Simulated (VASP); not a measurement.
# BAsH2 in VASP: notebook, part 2 of 2

VASP 6.6.1.

### Step 4. Single point, PBE+D3(BJ)

This run uses another cell than the first one.

File INCAR:

```
PREC     = Accurate       # precision mode
ENCUT    = 420            # plane-wave cutoff, eV
EDIFF    = 1E-6           # SCF threshold, eV
ISMEAR   = 0              # smearing method
SIGMA    = 0.02           # smearing width, eV
LREAL    = F              # projectors in reciprocal space
LASPH    = T              # aspherical terms in the spheres
NELM     = 120            # most SCF steps
ALGO     = Normal         # electronic algorithm
ISIF     = 2              # what is computed and relaxed
LWAVE    = F              # write WAVECAR
LCHARG   = F              # write CHGCAR
LDIPOL   = T            
IDIPOL   = 3            
DIPOL    = 0.5 0.5 0.498
GGA      = PE             # functional
IVDW     = 12             # dispersion correction
NBANDS   = 13             # bands
GGA_COMPAT= F            
NELMDL   = -8
```

File KPOINTS:

```
regular mesh
0
Gamma
  9 9 1
```

File POSCAR:

```
BAsH2
1.0
    3.4900000000      0.0000000000      0.0000000000
   -1.7450000000      3.0224286592      0.0000000000
    0.0000000000      0.0000000000     32.0000000000
B As H
1 1 2
Direct
    0.3333333333      0.6666666667      0.5105695626
    0.6666666667      0.3333333333      0.4899862482
    0.3333333333      0.6666666667      0.5521782191
    0.6666666667      0.3333333333      0.4373657191
```

Potentials or basis: VASP PAW PBE potentials, release 64 (B, As, H).

On the command line:

```
cat potpaw_PBE.64/B/POTCAR potpaw_PBE.64/As/POTCAR potpaw_PBE.64/H/POTCAR > POTCAR
mpirun -np 1 vasp_std > vasp.out
```

OUTCAR:

```text
PREC = Accurate
   ENCUT = 420
   EDIFF = 1E-6
   ISMEAR = 0
   LREAL = F
   LASPH = T
   NELM = 120
   ISIF = 2
   GGA = PE
   IVDW = 12
   NELMDL = -8
 IVDW          = 12

 ion  position               nearest neighbor table
   1  0.333  0.667  0.511-   3 1.33   2 2.12   2 2.12   2 2.12
   2  0.667  0.333  0.490-   4 1.68   1 2.12   1 2.12   1 2.12
   3  0.333  0.667  0.552-   1 1.33
   4  0.667  0.333  0.437-   2 1.68

  LATTYP: Found a hexagonal cell.
 ALAT       =     3.4900000000
 C/A-ratio  =     9.1690544413

  Lattice vectors:

 A1 = (   3.4900000000,   0.0000000000,   0.0000000000)
 A2 = (  -1.7450000000,   3.0224286592,   0.0000000000)
 A3 = (   0.0000000000,   0.0000000000,  32.0000000000)

Analysis of symmetry for initial positions (statically):
=====================================================================
 Subroutine PRICEL returns:
 Original cell was already a primitive cell.

 Routine SETGRP: Setting up the symmetry group for a
 hexagonal supercell.

 Subroutine GETGRP returns: Found  6 space group operations
[... 182 lines left out ...]
     13       1.5762      0.00000
[... 162 lines left out ...]
  band No.  band energies     occupation
      1     -14.4587      2.00000
      2     -11.1694      2.00000
      3      -8.4120      2.00000
      4      -7.7212      2.00000
      5      -6.8100      2.00000
      6      -0.0610      0.00000
      7       0.6959      0.00000
      8       2.0657      0.00000
      9       3.9431      0.00000
     10       4.3196      0.00000
     11       4.5732      0.00000
     12       5.0082      0.00000
     13       5.0197      0.00000

------------------------ aborting loop because EDIFF is reached ----------------------------------------

 vacuum level on the upper side and lower side of the slab       (xc-potential included)         0.413        -0.427

 Edisp (eV)   -0.35307

 E8    (eV) :    -0.1352

  FORCE on cell =-STRESS in cart. coord.  units (eV):
  Direction    XX          YY          ZZ          XY          YZ          ZX
  --------------------------------------------------------------------------------------
  -------------------------------------------------------------------------------------
  Total      -1.90705    -1.90705    -6.49582     0.00000     0.00000     0.00000
  in kB      -9.05194    -9.05194   -30.83282     0.00000     0.00000     0.00000
  external pressure =      -16.31 kB  Pullay stress =        0.00 kB

 VOLUME and BASIS-vectors are now :
 -----------------------------------------------------------------------------
  energy-cutoff  :      420.00
  volume of cell :      337.54
      direct lattice vectors                 reciprocal lattice vectors
     3.490000000  0.000000000  0.000000000     0.286532951  0.165429877  0.000000000
    -1.745000000  3.022428659  0.000000000     0.000000000  0.330859753  0.000000000
     0.000000000  0.000000000 32.000000000     0.000000000  0.000000000  0.031250000

 POSITION                                       TOTAL-FORCE (eV/Angst)
 -----------------------------------------------------------------------------------
     -0.00000      2.01495     16.33823         0.000000     -0.000000      0.918790
      1.74500      1.00748     15.67956        -0.000000      0.000000     -0.789720
     -0.00000      2.01495     17.66970         0.000000      0.000000     -1.967462
      1.74500      1.00748     13.99570         0.000000      0.000000      1.838392
 -----------------------------------------------------------------------------------
    total drift:                                0.000000     -0.000000     -0.000170

  FREE ENERGIE OF THE ION-ELECTRON SYSTEM (eV)
  ---------------------------------------------------
  free  energy   TOTEN  =       -18.2492115126 eV

  energy  without entropy=      -18.2492115126  energy(sigma->0) =      -18.24921151

 vacuum level on the upper side and lower side of the slab         1.355         0.500
```

stdout:

```text
POSCAR found type information on POSCAR B AsH
 POSCAR found :  3 types and       4 ions
 scaLAPACK will be used
 LDA part: xc-table for (Slater+PW92), standard interpolation
 POSCAR, INCAR and KPOINTS ok, starting setup
 FFT: planning ... GRIDC
 FFT: planning ... GRID_SOFT
 FFT: planning ... GRID
 WAVECAR not read
 entering main loop
```

Run time: 69 s. Hardware: 1 thread of Intel Xeon 8481C, shared host; peak memory 0.37 GiB.

What came out:

```yaml
Free_energy: -18.2492 eV
Largest_force: 1.967 eV/Å
Band_gap_on_the_k_mesh: 3.11 eV (least direct gap 3.27 eV)
Dispersion_energy_per_atom: -0.088 eV
```

Forces on the atoms (eV/Å):
```
B    0.000  0.000  0.919
As   0.000  0.000 -0.790
H    0.000  0.000 -1.967
H    0.000  0.000  1.838
```

Levels at points of the mesh, in eV from the valence-band top:
```
           k point  band 2  band 3  band 4  band 5  band 6  band 7  band 8  band 9
(0.00, 0.00, 0.00)   -6.15   -2.45    0.00    0.00    3.27    3.48    4.74    4.97
```

### Step 5. Single point, PBE+D3(BJ)

This run uses another cell than the first one.

File INCAR:

```
  PREC = Accurate
  ENCUT = 420
  EDIFF = 1E-6
  ISMEAR = 0
  SIGMA = 0.02
  LREAL = F
  LASPH = T
  NELM = 120
  ALGO = Normal
  ISIF = 2
  LWAVE = F
  LCHARG = F
  LDIPOL = T
  IDIPOL = 3
  DIPOL = 0.5 0.5 0.497
  GGA = PE
  IVDW = 12
  NBANDS = 13
  GGA_COMPAT = F
  NELMDL = -8
```

File KPOINTS:

```
Automatic mesh
0
Gamma
  9 9 1
```

File POSCAR:

```
BAsH2
1.0
    3.4900000000      0.0000000000      0.0000000000
   -1.7450000000      3.0224286592      0.0000000000
    0.0000000000      0.0000000000     32.0000000000
B As H
1 1 2
Direct
    0.3333333333      0.6666666667      0.5085873387
    0.6666666667      0.3333333333      0.4905867429
    0.3333333333      0.6666666667      0.5449750941
    0.6666666667      0.3333333333      0.4445688441
```

On the command line:

```
cat potpaw_PBE.64/B/POTCAR potpaw_PBE.64/As/POTCAR potpaw_PBE.64/H/POTCAR > POTCAR
mpirun -np 1 vasp_std > vasp.out
```

It took 94 s on 1 thread of Intel Xeon 8481C, shared host; peak memory 0.37 GiB.

The run converged. Its results:

```yaml
Free_energy: -18.5358 eV
Largest_force: 1.108 eV/Å
Band_gap_on_the_k_mesh: 3.32 eV
Dispersion_energy_per_atom: -0.089 eV
```

Forces in eV/Å, atoms in the order of the input:
```
B    0.000  0.000 -0.879
As   0.000  0.000  0.974
H    0.000  0.000  1.013
H    0.000  0.000 -1.108
```

Levels at points of the mesh, in eV from the valence-band top:
| k point | band 3 | band 4 | band 5 | band 6 | band 7 | band 8 |
| --- | --- | --- | --- | --- | --- | --- |
| (0.00, 0.00, 0.00) | -2.24 | 0.00 | 0.00 | 3.32 | 3.97 | 4.80 |

### Step 6. Overview

| cell | gap on the mesh (eV) | largest force (eV/Å) |
| --- | --- | --- |
| a = 3.671, b = 3.671, c = 32.000 Å, angles 90.0, 90.0, 120.0°, 4 atoms, atomic positions A | 2.48 | 1.51 |
| a = 3.218, b = 3.218, c = 32.000 Å, angles 90.0, 90.0, 120.0°, 4 atoms, atomic positions B | 3.52 | 4.19 |
| a = 3.490, b = 3.490, c = 32.000 Å, angles 90.0, 90.0, 120.0°, 4 atoms, atomic positions C | 3.11 | 1.97 |
| a = 3.490, b = 3.490, c = 32.000 Å, angles 90.0, 90.0, 120.0°, 4 atoms, atomic positions D | 3.32 | 1.11 |

Alike in all rows: task single point; level PBE+D3(BJ); potentials or basis VASP PAW PBE potentials, release 64 (B, As, H); no spin polarisation; k mesh 9 × 9 × 1; cutoff (eV) 420; smearing gaussian 0.02 eV.

Total energies depend on the potentials used, so only differences within one code and one set of settings carry meaning.
